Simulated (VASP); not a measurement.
Wanted: the native input for a VASP 6.6.1 run.

```yaml
Task: single point
Functional: PBE
Dispersion: D3(BJ)
Potentials_or_basis: VASP PAW PBE potentials, release 64 (Ni)
Cutoff: 600 eV
k_mesh: 10 × 10 × 10
Occupations: gaussian, width 0.1 eV
Spin: collinear spin, ferromagnetic start
Starting_moments: "[2.0] μB"
Dipole_correction: no
Further_INCAR_settings: ALGO = Normal; EDIFF = 1e-06; NBANDS = 15
```

The structure of Ni lies in POSCAR:

```
Ni
1.0
    0.0000000000      1.7619350000      1.7619350000
    1.7619350000      0.0000000000      1.7619350000
    1.7619350000      1.7619350000      0.0000000000
Ni
1
Direct
    0.0000000000      0.0000000000      0.0000000000
```

The input as run:

INCAR

```
SYSTEM = Ni
PREC = Accurate
ENCUT = 600
EDIFF = 1E-6
ISMEAR = 0
SIGMA = 0.1
LREAL = .False.
LASPH = .True.
NELM = 200
ALGO = Normal
ISIF = 2
LWAVE = .False.
LCHARG = .True.
ISPIN = 2
MAGMOM = 2
LORBIT = 11
LMAXMIX = 4
GGA = PE
IVDW = 12
LELF = .True.
LVHAR = .True.
NBANDS = 15
GGA_COMPAT = .False.
```

KPOINTS

```
Automatic mesh
0
Gamma
  10 10 10
  0 0 0
```

Potentials or basis: VASP PAW PBE potentials, release 64 (Ni).

Command:

```console
$ cat potpaw_PBE.64/Ni/POTCAR > POTCAR
$ mpirun -np 1 vasp_std > vasp.out
```

It gave:

```json
{
  "Pressure": "-7.4 GPa",
  "Net moment": "0.72 μB per cell",
  "Site moments": "Ni +0.73 μB",
  "Valence electrons inside the program's atomic spheres": "Ni 9.30",
  "Dispersion energy per atom": "-0.460 eV"
}
```

Caveat: the cell stands under tension.

Wall time 19 s on 1 thread of Intel Xeon 8481C, on a shared host, peak memory 0.15 GiB.
